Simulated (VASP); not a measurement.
# TlCl (Pm-3m) in VASP: a series of runs

Aim: see how the results for TlCl move with the level of theory and the settings. Levels: PBE, PBEsol, LDA. Tasks: single point.

Everything below comes from runs of VASP 6.6.1. Logs are shortened: lines on timing, memory, paths and dates and some standing lists are left out, and cuts for length are marked.

### Step 1. The cell of the first run

The structure is cubic, space group Pm-3m (No. 221). Conventional cell: a = 3.794 Å, b = 3.794 Å, c = 3.794 Å, α = 90.00°, β = 90.00°, γ = 90.00°. Tl (site symmetry m-3m) has 8 Cl at 3.29 Å and 6 Tl at 3.79 Å within 4.3 Å. Within 4.3 Å of Cl (site symmetry m-3m) lie 8 Tl at 3.29 Å and 6 Cl at 3.79 Å.

### Step 2. Single point, PBE

The input, INCAR:

```
PREC = Accurate
ENCUT = 500
EDIFF = 1E-6
ISMEAR = 0
SIGMA = 0.01
LREAL = F
LASPH = T
NELM = 120
ALGO = Normal
ISIF = 2
LWAVE = F
LCHARG = F
GGA = PE
NBANDS = 17
GGA_COMPAT = F
```

The input, KPOINTS:

```
Automatic mesh
0
Gamma
  4 4 4
```

The input, POSCAR:

```
TlCl
1.0
    3.7936346945      0.0000000000      0.0000000000
    0.0000000000      3.7936346945      0.0000000000
    0.0000000000      0.0000000000      3.7936346945
Tl Cl
1 1
Direct
    0.0000000000      0.0000000000      0.0000000000
    0.5000000000      0.5000000000      0.5000000000
```

Potentials or basis: VASP PAW PBE potentials, release 64 (Tl_d, Cl).

The run is started by

```bash
$ cat potpaw_PBE.64/Tl_d/POTCAR potpaw_PBE.64/Cl/POTCAR > POTCAR
$ mpirun -np 1 vasp_std > vasp.out
```

OUTCAR:

```text
PREC = Accurate
   ENCUT = 500
   EDIFF = 1E-6
   ISMEAR = 0
   LREAL = F
   LASPH = T
   NELM = 120
   ISIF = 2
   GGA = PE

 ion  position               nearest neighbor table
   1  0.000  0.000  0.000-   2 3.29   2 3.29   2 3.29   2 3.29   2 3.29   2 3.29   2 3.29   2 3.29

   2  0.500  0.500  0.500-   1 3.29   1 3.29   1 3.29   1 3.29   1 3.29   1 3.29   1 3.29   1 3.29

  LATTYP: Found a simple cubic cell.
 ALAT       =     3.7936346945

  Lattice vectors:

 A1 = (   3.7936346945,   0.0000000000,   0.0000000000)
 A2 = (   0.0000000000,   3.7936346945,   0.0000000000)
 A3 = (   0.0000000000,   0.0000000000,   3.7936346945)

Analysis of symmetry for initial positions (statically):
=====================================================================
 Subroutine PRICEL returns:
 Original cell was already a primitive cell.

 Routine SETGRP: Setting up the symmetry group for a
 simple cubic supercell.

 Subroutine GETGRP returns: Found 48 space group operations
 (whereof 48 operations were pure point group operations)
 out of a pool of 48 trial point group operations.

The static configuration has the point symmetry O_h .

Analysis of symmetry for dynamics (positions and initial velocities):
=====================================================================
 Subroutine PRICEL returns:
 Original cell was already a primitive cell.

 Routine SETGRP: Setting up the symmetry group for a
 simple cubic supercell.

 Subroutine GETGRP returns: Found 48 space group operations
 (whereof 48 operations were pure point group operations)
 out of a pool of 48 trial point group operations.

The dynamic configuration has the point symmetry O_h .

 Subroutine INISYM returns: Found 48 space group operations
 (whereof 48 operations are pure point group operations),
 and found     1 'primitive' translations

----------------------------------------------------------------------------------------

                                     Primitive cell

  volume of cell :      54.5967

  direct lattice vectors                    reciprocal lattice vectors
     3.793634695  0.000000000  0.000000000     0.263599445  0.000000000  0.000000000
     0.000000000  3.793634695  0.000000000     0.000000000  0.263599445  0.000000000
     0.000000000  0.000000000  3.793634695     0.000000000  0.000000000  0.263599445

  length of vectors
     3.793634695  3.793634695  3.793634695     0.263599445  0.263599445  0.263599445

  position of ions in fractional coordinates (direct lattice)
     0.000000000  0.000000000  0.000000000
     0.500000000  0.500000000  0.500000000

  ion indices of the primitive-cell ions
   primitive index   ion index
                 1           1
                 2           2

----------------------------------------------------------------------------------------

 KPOINTS: Automatic mesh

Automatic generation of k-mesh.
 Grid dimensions read from file:
 generate k-points for:    4    4    4

 Generating k-lattice:

  Cartesian coordinates                     Fractional coordinates (reciprocal lattice)
     0.065899861  0.000000000  0.000000000     0.250000000  0.000000000  0.000000000
     0.000000000  0.065899861  0.000000000     0.000000000  0.250000000  0.000000000
     0.000000000  0.000000000  0.065899861     0.000000000  0.000000000  0.250000000

  Length of vectors
     0.065899861  0.065899861  0.065899861

  Shift w.r.t. Gamma in fractional coordinates (k-lattice)
     0.000000000  0.000000000  0.000000000

 Subroutine IBZKPT returns following result:
 ===========================================

 Found     10 irreducible k-points:

 Following reciprocal coordinates:
            Coordinates               Weight
  0.000000  0.000000  0.000000      1.000000
  0.250000  0.000000  0.000000      6.000000
  0.500000  0.000000  0.000000      3.000000
  0.250000  0.250000  0.000000     12.000000
  0.500000  0.250000  0.000000     12.000000
  0.500000  0.500000  0.000000      3.000000
  0.250000  0.250000  0.250000      8.000000
  0.500000  0.250000  0.250000     12.000000
  0.500000  0.500000  0.250000      6.000000
  0.500000  0.500000  0.500000      1.000000
   k-points           NKPTS =     10   k-points in BZ     NKDIM =     10   number of bands    NBANDS=     17
   number of dos      NEDOS =    301   number of ions     NIONS =      2
   total plane-waves  NPLWV =  21952
   dimension x,y,z NGX =    28 NGY =   28 NGZ =   28
   dimension x,y,z NGXF=    56 NGYF=   56 NGZF=   56
   ions per type =               1   1
   NGX,Y,Z   is equivalent  to a cutoff of  12.27, 12.27, 12.27 a.u.
   NGXF,Y,Z  is equivalent  to a cutoff of  24.54, 24.54, 24.54 a.u.
 SYSTEM =  unknown system
   PREC   = accura    normal or accurate (medium, high low for compatibility)
   ISTART =      0    job   : 0-new  1-cont  2-samecut
   ICHARG =      2    charge: 1-file 2-atom 10-const
   ISPIN  =      1    spin polarized calculation?
   LNONCOLLINEAR =      F non collinear calculations
   LSORBIT =      F    spin-orbit coupling
   LASPH  =      T    aspherical Exc in radial PAW
   ENCUT  =  500.0 eV  36.75 Ry    6.06 a.u.   6.92  6.92  6.92*2*pi/ulx,y,z
   NELM   =    120;   NELMIN=  2; NELMDL= -5     # of ELM steps
   EDIFF  = 0.1E-05   stopping-criterion for ELM
   LREAL  =      F    real-space projection
[... 7 lines left out ...]
   TEBEG  =    0.0;   TEEND  =   0.0 temperature during run
   PSTRESS=    0.0 pullay stress
   NELECT =      20.0000    total number of electrons
   NUPDOWN=      -1.0000    fix difference up-down
   EMIN   =  10.00;   EMAX   =-10.00  energy-range for DOS
   EFERMI =   0.00;   METHOD = LEGACY
   ISMEAR =     0;   SIGMA  =   0.01  broadening in eV -4-tet -1-fermi 0-gaus
   EFERMI_NEDOS =   21; number of points for ismear=-14 and -15
   IALGO  =     38    algorithm
   IMIX   =      4    mixing-type and parameters
     AMIX     =   0.40;   BMIX     =  1.00
     AMIX_MAG =   1.60;   BMIX_MAG =  1.00
  volume/ion in A,a.u.               =      27.30       184.22
  Fermi-wavevector in a.u.,A,eV,Ry     =   1.171375  2.213578 18.668821  1.372120
  Thomas-Fermi vector in A             =   2.307820
   LORBIT       =      0    0 simple, 1 ext, 2 COOP (PROOUT), +10 PAW based schemes
   GGA     = PE    functional components
   LHFCALC =     F    Hartree Fock is set to
   AEXX    =    0.0000 exact exchange contribution
   IVDW    =     0    specifies the selected vdW correction
   LEPSILON=     F    determine dielectric tensor
   LRPA    =     F    only Hartree local field effects (RPA)
 non-spin polarized calculation
 Gauss-broadening in eV      SIGMA  =   0.01
  energy-cutoff  :      500.00
  volume of cell :       54.60
 maximum number of plane-waves:      1406
 NGX is ok and might be reduce to    28
   NGX = 13   NGY = 13   NGZ = 13

 number of electron      20.0000002 magnetization

 Free energy of the ion-electron system (eV)
  ---------------------------------------------------
  ext. energy  EPLUGINS =         0.00000000
  ---------------------------------------------------
  free energy    TOTEN  =        -5.97692331 eV

  energy without entropy =       -5.97692331  energy(sigma->0) =       -5.97692331

 E-fermi :   3.1813     XC(G=0):  -9.2922

 val. band max:        3.0915068935   @ k =   0.5000   0.0000   0.0000
 cond. band min:       5.0861478839   @ k =   0.5000   0.0000   0.0000
 fundamental gap:      1.9946409904
 Fermi energy:         3.1812859369

 k-point     1 :       0.0000    0.0000    0.0000
  band No.  band energies     occupation
      1     -10.8934      2.00000
      2      -6.9283      2.00000
      3      -6.9283      2.00000
      4      -6.6600      2.00000
      5      -6.6600      2.00000
      6      -6.6600      2.00000
[... 9 lines left out ...]
     16      15.9429      0.00000
     17      17.3079      0.00000

 k-point     2 :       0.2500    0.0000    0.0000
  band No.  band energies     occupation
      1     -10.7589      2.00000
      2      -6.9201      2.00000
      3      -6.8342      2.00000
      4      -6.7059      2.00000
      5      -6.7059      2.00000
      6      -6.6558      2.00000
[... 9 lines left out ...]
     16      16.3514      0.00000
     17      17.2910      0.00000

 k-point     3 :       0.5000    0.0000    0.0000
  band No.  band energies     occupation
      1     -10.6140      2.00000
      2      -6.9118      2.00000
      3      -6.7507      2.00000
      4      -6.7507      2.00000
      5      -6.7483      2.00000
      6      -6.6516      2.00000
[... 9 lines left out ...]
     16      17.2176      0.00000
     17      17.2338      0.00000

 k-point     4 :       0.2500    0.2500    0.0000
  band No.  band energies     occupation
      1     -10.6600      2.00000
      2      -6.8730      2.00000
      3      -6.7689      2.00000
      4      -6.7166      2.00000
      5      -6.7019      2.00000
      6      -6.6925      2.00000
[... 9 lines left out ...]
     16      15.0091      0.00000
     17      15.3693      0.00000

 k-point     5 :       0.5000    0.2500    0.0000
  band No.  band energies     occupation
      1     -10.5569      2.00000
      2      -6.8544      2.00000
      3      -6.7380      2.00000
      4      -6.7209      2.00000
      5      -6.6886      2.00000
      6      -6.6787      2.00000
[... 9 lines left out ...]
     16      15.6614      0.00000
     17      16.3081      0.00000

 k-point     6 :       0.5000    0.5000    0.0000
  band No.  band energies     occupation
      1     -10.4989      2.00000
      2      -6.8232      2.00000
      3      -6.7252      2.00000
      4      -6.7252      2.00000
      5      -6.6825      2.00000
      6      -6.5857      2.00000
[... 9 lines left out ...]
     16      14.5122      0.00000
     17      14.8037      0.00000

 k-point     7 :       0.2500    0.2500    0.2500
  band No.  band energies     occupation
      1     -10.5707      2.00000
      2      -6.7685      2.00000
      3      -6.7685      2.00000
      4      -6.7441      2.00000
      5      -6.7441      2.00000
      6      -6.6833      2.00000
[... 9 lines left out ...]
     16      15.2850      0.00000
     17      17.9302      0.00000

 k-point     8 :       0.5000    0.2500    0.2500
  band No.  band energies     occupation
      1     -10.4775      2.00000
      2      -6.8071      2.00000
      3      -6.7547      2.00000
      4      -6.7452      2.00000
      5      -6.7044      2.00000
      6      -6.6527      2.00000
[... 9 lines left out ...]
     16      14.9176      0.00000
     17      18.6742      0.00000

 k-point     9 :       0.5000    0.5000    0.2500
  band No.  band energies     occupation
      1     -10.3950      2.00000
      2      -6.7971      2.00000
      3      -6.7971      2.00000
      4      -6.7693      2.00000
      5      -6.7023      2.00000
      6      -6.5835      2.00000
[... 9 lines left out ...]
     16      15.3644      0.00000
     17      19.3369      0.00000

 k-point    10 :       0.5000    0.5000    0.5000
  band No.  band energies     occupation
      1     -10.2833      2.00000
      2      -6.8656      2.00000
      3      -6.8656      2.00000
      4      -6.8656      2.00000
      5      -6.5812      2.00000
      6      -6.5812      2.00000
[... 9 lines left out ...]
     16      16.1114      0.00000
     17      20.1594      0.00000

------------------------ aborting loop because EDIFF is reached ----------------------------------------

  FORCE on cell =-STRESS in cart. coord.  units (eV):
  Direction    XX          YY          ZZ          XY          YZ          ZX
  --------------------------------------------------------------------------------------
  -------------------------------------------------------------------------------------
  Total        0.7843755      0.7843755      0.7843755      0.0000000      0.0000000     -0.0000000
  in kB       23.0180274     23.0180274     23.0180274      0.0000000      0.0000000     -0.0000000
  external PRESSURE =      23.0180274 kB  Pullay stress =       0.0000000 kB

 VOLUME and BASIS-vectors are now :
 -----------------------------------------------------------------------------
  energy-cutoff  :      500.00
  volume of cell :       54.60
      direct lattice vectors                 reciprocal lattice vectors
     3.793634695  0.000000000  0.000000000     0.263599445  0.000000000  0.000000000
     0.000000000  3.793634695  0.000000000     0.000000000  0.263599445  0.000000000
     0.000000000  0.000000000  3.793634695     0.000000000  0.000000000  0.263599445

 POSITION                                       TOTAL-FORCE (eV/Angst)
 -----------------------------------------------------------------------------------
      0.00000      0.00000      0.00000         0.000000      0.000000      0.000000
      1.89682      1.89682      1.89682         0.000000      0.000000      0.000000
 -----------------------------------------------------------------------------------
    total drift:                               -0.000000      0.000000      0.000000

  FREE ENERGIE OF THE ION-ELECTRON SYSTEM (eV)
  ---------------------------------------------------
  free  energy   TOTEN  =        -5.9769233069 eV

  energy  without entropy=       -5.9769233069  energy(sigma->0) =       -5.97692331
```

Wall time 3.6 s (1 thread of Intel Xeon 6975P-C (Granite Rapids), shared host); peak memory 0.15 GiB.

Results:

```
Free energy            : -5.9769 eV
Pressure               : 2.3 GPa
Band gap on the k mesh : 1.99 eV, direct
```

Levels at points of the mesh, in eV from the valence-band top:
```csv
k point,band 6,band 7,band 8,band 9,band 10,band 11,band 12,band 13,band 14,band 15
"(0.00, 0.00, 0.00)",-9.75,-4.65,-1.68,-1.68,-1.68,7.75,7.75,7.93,7.93,7.93
"(0.50, 0.00, 0.00)",-9.74,-5.65,-1.22,-1.22,0.00,1.99,6.56,6.56,8.66,11.60
"(0.50, 0.50, 0.00)",-9.68,-3.43,-3.22,-3.22,-1.18,4.91,4.91,8.42,8.60,11.42
"(0.50, 0.50, 0.50)",-9.67,-2.18,-2.18,-2.18,-2.14,2.41,2.41,2.41,13.02,13.02
```

Caveat: spin-orbit coupling is left out, which moves the levels of the heavy elements. A k mesh can miss the band edges.

[end of part 1 of 2]
